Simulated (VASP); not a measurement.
# MnO (Fm-3m) in VASP: single point with PBE+U

Aim: the single point of MnO with PBE+U.

All numbers are computed with VASP 6.6.1; they aren't measurements. Logs are shortened: lines on timing, memory, paths and dates and some standing lists are left out, and cuts for length are marked.

### Step 1. The cell of the first run

Symmetry: Fm-3m, No. 225, cubic system. The conventional cell has a = 4.445 Å, b = 4.445 Å, c = 4.445 Å, α = 90.00°, β = 90.00°, γ = 90.00°. Mn (site symmetry m-3m) has 6 O at 2.22 Å within 2.9 Å. O (site symmetry m-3m) has 6 Mn at 2.22 Å within 2.9 Å.

### Step 2. Single point, PBE+U, collinear spin, ferromagnetic start

File INCAR:

```
ALGO     = Normal         # electronic algorithm
EDIFF    = 1E-6           # SCF threshold, eV
ENCUT    = 600            # plane-wave cutoff, eV
GGA      = PE             # functional
GGA_COMPAT= F            
ISIF     = 2              # what is computed and relaxed
ISMEAR   = -1             # smearing method
ISPIN    = 2              # spin polarisation
LASPH    = T              # aspherical terms in the spheres
LCHARG   = F              # write CHGCAR
LDAU     = T              # DFT+U
LDAUJ    = 0 0          
LDAUL    = 2 -1           # shell
LDAUPRINT= 1            
LDAUTYPE = 2            
LDAUU    = 4 0            # U, eV
LMAXMIX  = 4              # l up to which the mixer works
LORBIT   = 11             # projections on sites
LREAL    = F              # projectors in reciprocal space
LWAVE    = F              # write WAVECAR
MAGMOM   = 4.5 0          # initial moments
NBANDS   = 20             # bands
NELM     = 200            # most SCF steps
PREC     = Accurate       # precision mode
SIGMA    = 0.05           # smearing width, eV
```

File KPOINTS:

```
k-points
0
Gamma
  6 6 6
```

File POSCAR:

```
MnO
1.0
    0.0000000000      2.2225000000      2.2225000000
    2.2225000000      0.0000000000      2.2225000000
    2.2225000000      2.2225000000      0.0000000000
Mn O
1 1
Direct
    0.0000000000      0.0000000000      0.0000000000
    0.5000000000      0.5000000000      0.5000000000
```

Potentials or basis: VASP PAW PBE potentials, release 64 (Mn_pv, O).

Run with:

```bash
$ cat potpaw_PBE.64/Mn_pv/POTCAR potpaw_PBE.64/O/POTCAR > POTCAR
$ mpirun -np 1 vasp_std > vasp.out
```

OUTCAR:

```text
EDIFF = 1E-6
   ENCUT = 600
   GGA = PE
   ISIF = 2
   ISMEAR = -1
   ISPIN = 2
   LASPH = T
   LORBIT = 11
   LREAL = F
   NELM = 200
   PREC = Accurate

 ion  position               nearest neighbor table
   1  0.000  0.000  0.000-   2 2.22   2 2.22   2 2.22   2 2.22   2 2.22   2 2.22
   2  0.500  0.500  0.500-   1 2.22   1 2.22   1 2.22   1 2.22   1 2.22   1 2.22

  LATTYP: Found a face centered cubic cell.
 ALAT       =     4.4450000000

  Lattice vectors:

 A1 = (   0.0000000000,   2.2225000000,   2.2225000000)
 A2 = (   2.2225000000,   0.0000000000,   2.2225000000)
 A3 = (   2.2225000000,   2.2225000000,   0.0000000000)

Analysis of symmetry for initial positions (statically):
=====================================================================
 Subroutine PRICEL returns:
 Original cell was already a primitive cell.

 Routine SETGRP: Setting up the symmetry group for a
 face centered cubic supercell.

 Subroutine GETGRP returns: Found 48 space group operations
 (whereof 48 operations were pure point group operations)
 out of a pool of 48 trial point group operations.

The static configuration has the point symmetry O_h .

Analysis of symmetry for dynamics (positions and initial velocities):
=====================================================================
 Subroutine PRICEL returns:
 Original cell was already a primitive cell.

 Routine SETGRP: Setting up the symmetry group for a
 face centered cubic supercell.

 Subroutine GETGRP returns: Found 48 space group operations
 (whereof 48 operations were pure point group operations)
 out of a pool of 48 trial point group operations.

The dynamic configuration has the point symmetry O_h .

Analysis of structural, dynamic, and magnetic symmetry:
=====================================================================
 Subroutine PRICEL returns:
 Original cell was already a primitive cell.

 Routine SETGRP: Setting up the symmetry group for a
 face centered cubic supercell.

 Subroutine GETGRP returns: Found 48 space group operations
 (whereof 48 operations were pure point group operations)
 out of a pool of 48 trial point group operations.

The overall configuration has the point symmetry O_h .

 Subroutine INISYM returns: Found 48 space group operations
 (whereof 48 operations are pure point group operations),
 and found     1 'primitive' translations

----------------------------------------------------------------------------------------

                                     Primitive cell

  volume of cell :      21.9561

  direct lattice vectors                    reciprocal lattice vectors
     0.000000000  2.222500000  2.222500000    -0.224971879  0.224971879  0.224971879
     2.222500000  0.000000000  2.222500000     0.224971879 -0.224971879  0.224971879
     2.222500000  2.222500000  0.000000000     0.224971879  0.224971879 -0.224971879

  length of vectors
     3.143089642  3.143089642  3.143089642     0.389662724  0.389662724  0.389662724

  position of ions in fractional coordinates (direct lattice)
     0.000000000  0.000000000  0.000000000
     0.500000000  0.500000000  0.500000000

  ion indices of the primitive-cell ions
   primitive index   ion index
                 1           1
                 2           2

----------------------------------------------------------------------------------------

 KPOINTS: k-points

Automatic generation of k-mesh.
 Grid dimensions read from file:
 generate k-points for:    6    6    6

 Generating k-lattice:

  Cartesian coordinates                     Fractional coordinates (reciprocal lattice)
    -0.037495313  0.037495313  0.037495313     0.166666667  0.000000000  0.000000000
     0.037495313 -0.037495313  0.037495313     0.000000000  0.166666667  0.000000000
[... 62 lines left out ...]
   EMIN   =  10.00;   EMAX   =-10.00  energy-range for DOS
   EFERMI =   0.00;   METHOD = LEGACY
   ISMEAR =    -1;   SIGMA  =   0.05  broadening in eV -4-tet -1-fermi 0-gaus
   EFERMI_NEDOS =   21; number of points for ismear=-14 and -15
   IALGO  =     38    algorithm
   IMIX   =      4    mixing-type and parameters
     AMIX     =   0.40;   BMIX     =  1.00
     AMIX_MAG =   1.60;   BMIX_MAG =  1.00
  volume/ion in A,a.u.               =      10.98        74.08
  Fermi-wavevector in a.u.,A,eV,Ry     =   1.560059  2.948083 33.113628  2.433783
  Thomas-Fermi vector in A             =   2.663326
   LORBIT       =     11    0 simple, 1 ext, 2 COOP (PROOUT), +10 PAW based schemes
 LDA+U is selected, type is set to LDAUTYPE =  2
   angular momentum for each species LDAUL =     2   -1
   U (eV)           for each species LDAUU =   4.0  0.0
   J (eV)           for each species LDAUJ =   0.0  0.0
   GGA     = PE    functional components
   LHFCALC =     F    Hartree Fock is set to
   AEXX    =    0.0000 exact exchange contribution
   IVDW    =     0    specifies the selected vdW correction
   LEPSILON=     F    determine dielectric tensor
   LRPA    =     F    only Hartree local field effects (RPA)
 spin polarized calculation
  energy-cutoff  :      600.00
  volume of cell :       21.96
 maximum number of plane-waves:       754
 NGX is ok and might be reduce to    28

atom =   1  type =  1  l = 2

 onsite density matrix

spin component  1

  0.9406 -0.0000 -0.0000  0.0000  0.0000
 -0.0000  0.9406  0.0000  0.0000  0.0000
 -0.0000  0.0000  0.9769  0.0000 -0.0000
  0.0000  0.0000  0.0000  0.9406 -0.0000
  0.0000  0.0000 -0.0000 -0.0000  0.9769

spin component  2

  0.0192 -0.0000  0.0000 -0.0000  0.0000
 -0.0000  0.0192  0.0000 -0.0000 -0.0000
  0.0000  0.0000  0.0730 -0.0000  0.0000
 -0.0000 -0.0000 -0.0000  0.0192  0.0000
  0.0000 -0.0000  0.0000  0.0000  0.0730

 occupancies and eigenvectors

  o =  0.0192  v =  0.0000  0.0000  0.0000  0.0000  0.0000  0.0068  1.0000 -0.0000 -0.0040  0.0000      0.0000  0.0000  0.0000  0.0000  0.0000  0.0000  0.0000  0.0000  0.0000  0.0000
  o =  0.0192  v =  0.0000  0.0000  0.0000  0.0000  0.0000  1.0000 -0.0068 -0.0000  0.0056 -0.0000      0.0000  0.0000  0.0000  0.0000  0.0000  0.0000  0.0000  0.0000  0.0000  0.0000
  o =  0.0192  v =  0.0000  0.0000  0.0000  0.0000  0.0000 -0.0055  0.0041  0.0000  1.0000 -0.0000      0.0000  0.0000  0.0000  0.0000  0.0000  0.0000  0.0000  0.0000  0.0000  0.0000
  o =  0.0730  v =  0.0000  0.0000  0.0000  0.0000  0.0000 -0.0000  0.0000  0.0156 -0.0000 -0.9999      0.0000  0.0000  0.0000  0.0000  0.0000  0.0000  0.0000  0.0000  0.0000  0.0000
  o =  0.0730  v =  0.0000  0.0000  0.0000  0.0000  0.0000  0.0000  0.0000  0.9999 -0.0000  0.0156      0.0000  0.0000  0.0000  0.0000  0.0000  0.0000  0.0000  0.0000  0.0000  0.0000
  o =  0.9406  v =  0.0000 -0.2246 -0.0000  0.9744  0.0000  0.0000  0.0000  0.0000  0.0000  0.0000      0.0000  0.0000  0.0000  0.0000  0.0000  0.0000  0.0000  0.0000  0.0000  0.0000
  o =  0.9406  v =  0.0000  0.9744  0.0000  0.2246 -0.0000  0.0000  0.0000  0.0000  0.0000  0.0000      0.0000  0.0000  0.0000  0.0000  0.0000  0.0000  0.0000  0.0000  0.0000  0.0000
  o =  0.9406  v =  1.0000  0.0000  0.0000  0.0000  0.0000  0.0000  0.0000  0.0000  0.0000  0.0000      0.0000  0.0000  0.0000  0.0000  0.0000  0.0000  0.0000  0.0000  0.0000  0.0000
  o =  0.9769  v =  0.0000 -0.0000  0.9996  0.0000  0.0288  0.0000  0.0000  0.0000  0.0000  0.0000      0.0000  0.0000  0.0000  0.0000  0.0000  0.0000  0.0000  0.0000  0.0000  0.0000
  o =  0.9769  v =  0.0000  0.0000 -0.0288  0.0000  0.9996  0.0000  0.0000  0.0000  0.0000  0.0000      0.0000  0.0000  0.0000  0.0000  0.0000  0.0000  0.0000  0.0000  0.0000  0.0000

 number of electron      18.9999998 magnetization       5.0001799

 Free energy of the ion-electron system (eV)
  ---------------------------------------------------
  ext. energy  EPLUGINS =         0.00000000
  ---------------------------------------------------
  free energy    TOTEN  =       -15.43973897 eV

  energy without entropy =      -15.43923391  energy(sigma->0) =      -15.43948644

 E-fermi :   7.0805     XC(G=0): -11.8035

 val. band max:        6.8916783690   @ k =   0.5000   0.0000   0.0000
 cond. band min:       7.1246806587   @ k =   0.0000   0.0000   0.0000
 fundamental gap:      0.2330022897
 Fermi energy:         7.0804915589

 spin component 1

 k-point     1 :       0.0000    0.0000    0.0000
  band No.  band energies     occupation
      1     -42.8462      1.00000
      2     -42.8462      1.00000
      3     -42.8462      1.00000
      4     -12.4369      1.00000
      5       2.6875      1.00000
      6       2.6875      1.00000
[... 344 lines left out ...]
      6       1.2357      1.00000
[... 12 lines left out ...]
     19      32.4067      0.00000
     20      34.5148      0.00000
 Fermi energy:         7.0804915589

 spin component 2

 k-point     1 :       0.0000    0.0000    0.0000
  band No.  band energies     occupation
      1     -37.8856      1.00000
      2     -37.8856      1.00000
      3     -37.8856      1.00000
      4     -12.0610      1.00000
      5       4.4266      1.00000
      6       4.4266      1.00000
[... 357 lines left out ...]
     19      34.8919      0.00000
     20      35.7806      0.00000

------------------------ aborting loop because EDIFF is reached ----------------------------------------

  FORCE on cell =-STRESS in cart. coord.  units (eV):
  Direction    XX          YY          ZZ          XY          YZ          ZX
  --------------------------------------------------------------------------------------
  -------------------------------------------------------------------------------------
  Total        1.0305856      1.0305856      1.0305856      0.0000000      0.0000000      0.0000000
  in kB       75.2037246     75.2037246     75.2037246      0.0000000      0.0000000      0.0000000
  external PRESSURE =      75.2037246 kB  Pullay stress =       0.0000000 kB

 VOLUME and BASIS-vectors are now :
 -----------------------------------------------------------------------------
  energy-cutoff  :      600.00
  volume of cell :       21.96
      direct lattice vectors                 reciprocal lattice vectors
     0.000000000  2.222500000  2.222500000    -0.224971879  0.224971879  0.224971879
     2.222500000  0.000000000  2.222500000     0.224971879 -0.224971879  0.224971879
     2.222500000  2.222500000  0.000000000     0.224971879  0.224971879 -0.224971879

 POSITION                                       TOTAL-FORCE (eV/Angst)
 -----------------------------------------------------------------------------------
      0.00000      0.00000      0.00000         0.000000      0.000000     -0.000000
      2.22250      2.22250      2.22250         0.000000      0.000000      0.000000
 -----------------------------------------------------------------------------------
    total drift:                                0.000000      0.000000      0.000000

  FREE ENERGIE OF THE ION-ELECTRON SYSTEM (eV)
  ---------------------------------------------------
  free  energy   TOTEN  =       -15.4397389718 eV

  energy  without entropy=      -15.4392339112  energy(sigma->0) =      -15.43948644

 total charge

# of ion       s       p       d       tot
------------------------------------------
    1        0.208   6.184   4.959  11.351
    2        1.552   3.458   0.000   5.010
--------------------------------------------------
tot          1.760   9.642   4.959  16.361

 magnetization (x)

# of ion       s       p       d       tot
------------------------------------------
    1        0.033   0.027   4.565   4.624
    2        0.024   0.131   0.000   0.155
--------------------------------------------------
tot          0.057   0.158   4.565   4.779
```

Wall time 27 s (1 thread of Intel Xeon (Emerald Rapids), shared host); peak memory 0.18 GiB.

Results:

```
Free energy                                           : -15.4397 eV
Pressure                                              : 7.5 GPa
Band gap on the k mesh                                : 0.23 eV (least direct gap 2.70 eV)
Net moment                                            : 5.00 μB per cell
Site moments                                          : Mn +4.62; O +0.15 μB
Valence electrons inside the program's atomic spheres : Mn 11.35; O 5.01
```

Eigenvalues of the final occupation matrices:
| site | spin | trace | eigenvalues |
| --- | --- | --- | --- |
| site 1 d | 1 | 4.78 | 0.94 0.94 0.94 0.98 0.98 |
| site 1 d | 2 | 0.20 | 0.02 0.02 0.02 0.07 0.07 |

Caveat: the cell stands under pressure; a cell with one magnetic atom can't hold antiferromagnetic order, which such compounds often take.
